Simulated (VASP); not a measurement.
The system is InGaP2.

```
Ga P In
1.0
     4.00433    0.00000    0.00000
     0.00000    4.00433    0.00000
     0.00000    0.00000    5.71260
Ga P In
1 2 1
Direct
  0.00000 0.00000 0.00000
  0.00000 0.50000 0.22865
  0.50000 0.00000 0.77135
  0.50000 0.50000 0.50000
```

Base run:

* Program: VASP 6.6.1
* Functional: PBE
* Potentials or basis: VASP PAW PBE potentials, release 64 (Ga_d, P, In_d)
* Cutoff: 500 eV
* k mesh: 6 × 6 × 4
* Occupations: gaussian, width 0.01 eV
* Spin: no spin polarisation

Its results: band gap on the k mesh 0.92 eV, direct; pressure 2.0 GPa; largest force 0.014 eV/Å.

Q: The run is repeated on the same cell with these changes: functional from PBE to r2SCAN; cutoff from 500 eV to 550 eV. What comes out?

A: Band gap on the k mesh 1.35 eV, direct; pressure -0.1 GPa; largest force 0.010 eV/Å.

r2SCAN gives the wider gap, since meta-GGAs in the generalised Kohn-Sham scheme recover part of the derivative discontinuity.

Caveats: spin-orbit coupling is left out, which moves the levels of the heavy elements; the PAW data sets were made with another functional, which shifts forces and pressure a little (some runs).

A k mesh can miss the band edges.

Wall times with 4 atoms in the input: PBE single point, 34 s; r2SCAN single point, 1.9 min. They ran on one MPI rank of Intel Xeon 6975P-C (Granite Rapids). Launch command: `mpirun -np 1 vasp_std > vasp.out`. Each time covers all that its run computed. The hosts were shared with other jobs, which can slow a run.
